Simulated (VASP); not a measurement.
**SbPF5: single point with r2SCAN**

System: SbPF5.

```
Sb P F
1.0
     6.59065   -0.90573    1.10643
    -0.91609    6.21804    0.47495
     0.42262    0.45590    5.84543
Sb P F
2 2 10
Direct
  0.97029 0.91547 0.69988
  0.70764 0.57180 0.28385
  0.12869 0.54531 0.44320
  0.30668 0.22475 0.20489
  0.14713 0.71728 0.02369
  0.66673 0.15360 0.11898
  0.73022 0.10447 0.45705
  0.41565 0.12059 0.59038
  0.68844 0.30478 0.72194
  0.30618 0.37723 0.72994
  0.46536 0.86786 0.39297
  0.95698 0.01872 0.15259
  0.45774 0.82177 0.77604
  0.96524 0.31671 0.86525
```

```json
{"Program": "VASP 6.6.1", "Task": "single point", "Functional": "r2SCAN", "Potentials or basis": "VASP PAW PBE potentials, release 64 (Sb, P, F)", "Cutoff": "520 eV", "k mesh": "3 × 3 × 3, shifted", "Occupations": "fermi-dirac, width 0.0954 eV", "Spin": "no spin polarisation"}
```

The pressure is -11.3 GPa. The largest force is 4.158 eV/Å and the band gap on the k mesh is 0.01 eV (least direct gap 0.04 eV).

Forces on the atoms (eV/Å):
```
Sb   0.549  1.842  0.292
Sb  -0.044 -0.625  0.914
P    1.048 -0.124  0.821
P    0.380 -0.139  1.157
F   -1.505 -0.564  1.122
F   -1.759  1.640 -0.426
F    2.579 -0.108  1.173
F   -2.467  0.739 -1.253
F   -0.179  1.708 -0.767
F   -0.148  0.922 -0.418
F   -1.252 -3.649 -1.551
F    1.024 -1.575 -0.103
F    1.073 -0.637  0.888
F    0.701  0.570 -1.848
```

Stress tensor (GPa, compression positive):
```
-10.85   0.11  -2.31
  0.11 -11.85   3.01
 -2.31   3.01 -11.29
```

Levels at points of the mesh, in eV from the valence-band top:
```csv
k point,band 41,band 42,band 43,band 44,band 45,band 46,band 47,band 48,band 49,band 50
"(0.00, 0.00, 0.50)",-0.65,-0.43,-0.35,-0.19,-0.11,0.10,0.23,0.77,1.03,1.22
```

Run time: 28 min on 1 thread of Intel Xeon 8481C, on a shared host, peak memory 0.44 GiB.

Caveat: the smearing spreads over this small gap; the PAW data sets were made with another functional, which shifts forces and pressure a little; spin-orbit coupling is left out, which moves the levels of the heavy elements.
